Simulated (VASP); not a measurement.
The system is Hf3Au.

```
CELL_PARAMETERS angstrom
4.35065 0.00000 0.00000
0.00000 4.35065 0.00000
0.00000 0.00000 4.35065
ATOMIC_POSITIONS crystal
Hf 0.50000 0.00000 0.00000
Hf 0.00000 0.50000 0.00000
Hf 0.00000 0.00000 0.50000
Au 0.50000 0.50000 0.50000
```

| Quantity | Value |
| --- | --- |
| Program | VASP 6.6.1 |
| Task | relaxation of cell and atoms |
| Functional | BLYP |
| Dispersion | D3(BJ) |
| Potentials or basis | VASP PAW PBE potentials, release 64 (Hf_pv, Au) |
| Cutoff | 500 eV |
| k mesh | 6 × 6 × 6 |
| Occupations | fermi-dirac, width 0.1 eV |
| Spin | no spin polarisation |

At the start: pressure -5.4 GPa; volume 20.59 Å³/atom.

**Question.** How do energy, volume and symmetry change on relaxing?

**Answer.** Over 4 steps the energy falls by 15.3 meV/atom and the volume is 19.70 Å³/atom (-4.3 %); space group Pm-3m (No. 221, to 0.1 Å) before and after.

The path:
| step | energy change (eV) | largest force (eV/Å) | pressure (GPa) | volume (Å³) |
| --- | --- | --- | --- | --- |
| 1 | 0.0000 | 0.0000 | -5.37 | 82.35 |
| 2 | 0.0545 | 0.0000 | 8.80 | 74.39 |
| 3 | -0.0613 | 0.0000 | -0.08 | 78.87 |
| 4 | -0.0613 | 0.0000 | 0.03 | 78.81 |

Final structure:
```yaml
crystal:
  lattice:
    - [4.28733, 0.00000, 0.00000]
    - [0.00000, 4.28733, 0.00000]
    - [0.00000, 0.00000, 4.28733]
  atoms:
    - { symbol: Hf, position: [0.50000, 0.00000, 0.00000] }
    - { symbol: Hf, position: [0.00000, 0.50000, 0.00000] }
    - { symbol: Hf, position: [0.00000, 0.00000, 0.50000] }
    - { symbol: Au, position: [0.50000, 0.50000, 0.50000] }
```

Caveat: the dispersion term is far too large for a dense solid, which distorts pressure and volume; the PAW data sets were made with another functional, which shifts forces and pressure a little.

Cost: the BLYP+D3(BJ) cell relaxation behind this (4 atoms in its input) needed 2.6 min of wall time on one MPI rank of Intel Xeon 8481C. Command: `mpirun -np 1 vasp_std > vasp.out`. The host was shared with other jobs.
